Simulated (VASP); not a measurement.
Runs of VASP 6.6.1 on HoTe. It takes space group P-6m2 (No. 187, hexagonal). The conventional cell has a = 4.089 Å, b = 4.089 Å, c = 3.991 Å, α = 90.00°, β = 90.00°, γ = 120.00°. Ho (site symmetry -6m2) has 6 Te at 3.09 Å and 8 Ho at 3.99 to 4.09 Å within 4.1 Å. Te (site symmetry -6m2) has 6 Ho at 3.09 Å and 8 Te at 3.99 to 4.09 Å within 4.1 Å. 

```csv
spin,fixed moment (μB),gap on the mesh (eV),pressure (GPa),moment (μB)
off,-,none,(b),-
"collinear, ferromagnetic start",-,none,-0.5,3.63
"collinear, ferromagnetic start",4.4,-,(a),4.40
"collinear, ferromagnetic start",4.0,-,0.1,4.00
"collinear, ferromagnetic start",1.0,-,0.9,1.00
```

Alike in all rows: task single point; level LDA+U; potentials or basis VASP PAW PBE potentials, release 64 (Ho, Te); Ho f U = 1.0 eV; cell as given; k mesh 5 × 5 × 5; cutoff (eV) 600; smearing gaussian 0.05 eV.

Q: Fill in the values left out.

A: (a) -1.2; (b) 0.5.

Caveats: the PAW data sets were made with another functional, which shifts forces and pressure a little; spin-orbit coupling is left out, which moves the levels of the heavy elements; the magnetic or orbital state may not be the lowest (at least some runs); the total moment is fixed, so each spin has its own Fermi level and the state may be an excited one (at least some runs); an odd number of electrons without spin polarisation forces a metal (at least some runs); a magnetic or distorted state may lie lower (at least some runs); U without spin polarisation on a metal has little footing (at least some runs).

A k mesh can miss the band edges, and the runs leave out spin-orbit coupling on Ho, Te.

A gap of «none» marks levels without a gap at the run's occupations.

Cost: 5 timed runs behind this (LDA+U single point; inputs of 2 atoms) took 53 s to 2.8 min of wall time each (median 2.1 min), on one MPI rank of Intel Xeon (Emerald Rapids) or Intel Xeon 8481C. Launch command: `mpirun -np 1 vasp_std > vasp.out`. The hosts were shared with other jobs, which can slow a run.
